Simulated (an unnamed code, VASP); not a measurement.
**Two plane-wave programs on CdB15N15**

INCAR

```
SYSTEM = CdB15N15
PREC     = Accurate       ! precision mode
ENCUT    = 520            ! plane-wave cutoff, eV
EDIFF    = 1E-6           ! SCF threshold, eV
ISMEAR   = -1             ! smearing method
SIGMA    = 0.01           ! smearing width, eV
LREAL    = Auto         
LASPH    = .True.         ! aspherical terms in the spheres
NELM     = 120            ! most SCF steps
ALGO     = Normal         ! electronic algorithm
ISIF     = 2              ! what is computed and relaxed
LWAVE    = .False.        ! write WAVECAR
LCHARG   = .False.        ! write CHGCAR
GGA      = PE             ! functional
NBANDS   = 91             ! bands
GGA_COMPAT= .False.
```

Contents of KPOINTS:

```
Automatic mesh
0
Gamma
  1 1 1
  0 0 0
```

POSCAR

```
CdB15N15
1.0
   -3.6241103844      3.6241103844     -3.6241103844
    3.6241103844      3.6241103844      3.6241103844
    3.6241103844     -3.6241103844     -3.6241103844
B Cd N
15 1 15
Direct
   -0.0004032903     -0.0006441821     -0.0242973609
    0.0068290873      0.2552020712      0.7600240804
    0.0068277573      0.5079943121      0.5072316824
   -0.0004032781      0.7236804754      0.2513885359
    0.2554432945      0.0065870215      0.7600219330
    0.2554417225      0.5079870298      0.2586170338
    0.2503348236      0.7506836158      0.0027150947
    0.5082344054      0.0065863613      0.5072307508
    0.5082323309      0.2551964338      0.2586182598
    0.4992251657      0.4989805390      0.0040499221
    0.4992256361      0.7520205994      0.7510134738
    0.7239314881     -0.0006416519      0.2513920443
    0.7509238802      0.2500892666      0.0027129772
    0.7522667951      0.4989839867      0.7510167369
    0.7509233707      0.7506795650      0.5021197864
    0.1345480233      0.1342929516      0.3863155228
   -0.0005533035      0.2531441464      0.0047730687
    0.0075148323      0.5047673493      0.7567980582
   -0.0005532513      0.7527439313      0.5051749777
    0.2533882819     -0.0007949251      0.0047749396
    0.2523983661      0.2521575329      0.7823174006
    0.2523986250      0.5302913123      0.5041902144
    0.2533867916      0.7527424024      0.2512358428
    0.5050083357      0.0072670426      0.7567965491
    0.5305429467      0.2521596480      0.5041926789
    0.5050072209      0.5047629271      0.2592969065
    0.5022173809      0.7516648440      0.0036966953
    0.7529844979     -0.0007978342      0.5051722707
    0.7529869832      0.2531406417      0.2512346713
    0.7519061003      0.5019694269      0.0036941306
    0.7519026014      0.7516598911      0.7539982886
```

Input for the unnamed code:

```yaml
crystal:
  checkpoint: "../q0.relax.run"
  host: checkpoint
basis:
  ecutwfc: 420
  xc_grid: 2
hamiltonian:
  xc: pbe
  pseudopotentials: { kind: paw, paw: { folder: soft_1 } }
kpoints:
  mp_grid: { grid: [1, 1, 1] }
scf:
  occupations: { method: fermi_dirac, width: 0.01 }
  max_iter: 100
output:
  forces: true
  eigenvalues: true
  charged_corrections:
    epsilon: 4.61
    static_epsilon: 6.98
    defect_position: [0.125, 0.125, 0.375]
checkpoint:
  read: "../q0.relax.run"
  write: "../q0.s3.run"
  compress: false
  write_wavefunctions: false
  write_every: 100000
```

Alike in both runs: task single point; functional PBE; k mesh 1 × 1 × 1; occupations fermi-dirac, width 0.01 eV; no spin polarisation.

|  | VASP | unnamed code |
| --- | --- | --- |
| version | VASP 6.6.1 | unnamed code |
| potentials or method | VASP PAW PBE potentials, release 64 (B, Cd_sv_GW, N) | plane-wave PAW DFT |
| plane-wave cutoff (eV) | 520 | 420 |
| valence electrons in the cell | 140 | 140 |

```csv
,VASP,unnamed code,unnamed code less VASP
gap on the k mesh at the Fermi level (eV),4.62,4.62,+0.002
rms of the force components (eV/Å),0.218,0.218,-0.0004
```

The unnamed code's warnings: near symmetry operation missed by atoms, structure snapped to symmetry.

Time and hardware:

|  | unnamed code | VASP |
| --- | --- | --- |
| wall time | 0.95 s | not given |
| run on | 8 threads | 1 core |
| processor | Arm Neoverse V1 | Intel Xeon Platinum 8375C (Ice Lake) |
| launch command | `dft run input.yaml --threads 8 --pin off --max-ram 19783MiB --backend cpu --events-out ev --progress --plain --runs-dir out` | `mpirun -np 1 vasp_gam > vasp.out` |

Each run was timed once on a shared host, so it is rough. A time includes anything else that the run computed. The unnamed code was a development build. These times show the scale of the cost.
